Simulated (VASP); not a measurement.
Wanted: the native input for a VASP 6.6.1 run.

```yaml
Task: single point
Functional: PBE
Potentials_or_basis: VASP PAW PBE potentials, release 64 (Ag)
Cutoff: 400 eV
k_mesh: 21 × 21 × 1
Occupations: methfessel-paxton, width 0.1 eV
Spin: no spin polarisation
Dipole_correction: yes
Further_INCAR_settings: ALGO = Normal; EDIFF = 1e-06; NBANDS = 30; NELMDL = -8
```

The structure of Ag lies in POSCAR:

```
Ag
1.0
    3.0028735933      0.0000000291      0.0000000000
   -1.5014368219      2.6005648016      0.0000000000
    0.0000000000      0.0000000000     28.3338459875
Ag
4
Direct
    0.3333333333      0.6666666667      0.5358584934
    1.0000000000      0.0000000000      0.6173438646
    0.6666666667      0.3333333333      0.7007146244
    0.3333333333      0.6666666667      0.7831538923
```

These files were run (other wordings do the same):

INCAR

```
PREC     = Accurate       # precision mode
ENCUT    = 400            # plane-wave cutoff, eV
EDIFF    = 1E-6           # SCF threshold, eV
ISMEAR   = 1              # smearing method
SIGMA    = 0.1            # smearing width, eV
LREAL    = F              # projectors in reciprocal space
LASPH    = T              # aspherical terms in the spheres
NELM     = 120            # most SCF steps
ALGO     = Normal         # electronic algorithm
ISIF     = 2              # what is computed and relaxed
LWAVE    = F              # write WAVECAR
LCHARG   = F              # write CHGCAR
LDIPOL   = T            
IDIPOL   = 3            
DIPOL    = 0.5 0.5 0.659
GGA      = PE             # functional
NBANDS   = 30             # bands
GGA_COMPAT= F            
NELMDL   = -8
```

KPOINTS

```
Automatic mesh
0
Gamma
  21 21 1
```

Potentials or basis: VASP PAW PBE potentials, release 64 (Ag).

The run is started by

```sh
$ cat potpaw_PBE.64/Ag/POTCAR > POTCAR
$ mpirun -np 1 vasp_std > vasp.out
```

Results of the run:

The largest force is 0.138 eV/Å and the band gap on the k mesh is zero (bands 22 and 23 overlap by 6.05 eV).

It took 6.1 min on 1 thread of Intel Xeon 8481C, on a shared host, peak memory 0.35 GiB.
